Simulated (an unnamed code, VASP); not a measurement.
## Two plane-wave programs on Bi2Se3

```
Bi Se
1.0
     2.09366    1.20877    9.91233
    -2.09366    1.20877    9.91233
     0.00000   -2.41755    9.91233
Bi Se
2 3
Direct
  0.39559 0.39559 0.39559
  0.60441 0.60441 0.60441
  0.00000 0.00000 0.00000
  0.22103 0.22103 0.22103
  0.77897 0.77897 0.77897
```

Change from the starting cell: strain +0.000 along x and y, -0.050 along z, atoms carried along.

Alike in both runs: task single point; functional PBE; k mesh 6 × 6 × 6; occupations gaussian, width 0.05 eV; no spin polarisation.

|  | VASP | unnamed code |
| --- | --- | --- |
| version | VASP 6.6.1 | unnamed code |
| potentials or method | VASP PAW PBE potentials, release 64 (Bi_d, Se) | scalar-relativistic, plane waves, PAW |
| plane-wave cutoff (eV) | 520 | 420 |
| valence electrons in the cell | 48 | 78 |

|  | VASP | unnamed code | unnamed code less VASP |
| --- | --- | --- | --- |
| gap on the k mesh at the Fermi level (eV) | 0.48 | 0.48 | +0.003 |
| least direct gap on the mesh (eV) | 0.50 | 0.50 | +0.001 |
| pressure (GPa) | 2.8 | 2.8 | -0.02 |
| traceless stress, the component that is largest in VASP (GPa) | 1.02 | 1.02 | +0.002 |
| rms of the force components (eV/Å) | 0.208 | 0.203 | -0.0047 |

Atom by atom the forces differ by 0.005 eV/Å (rms over components). VASP's potentials hold 48 valence electrons a cell and the unnamed code's 78, so a difference there can come from the potentials and not from the codes.

Spin-orbit coupling is off throughout.

Run times:

- unnamed code: 3.6 s of wall time on 2 threads of an Intel Xeon 6975P-C (Granite Rapids), started by `dft run input.yaml --threads 2 --pin off --max-ram 5120MiB --backend cpu --events-out ev --progress --plain --runs-dir out`.

Each run was timed once on a shared host, so it is rough. A time includes anything else that the run computed. The unnamed code was a development build. These times show the scale of the cost.
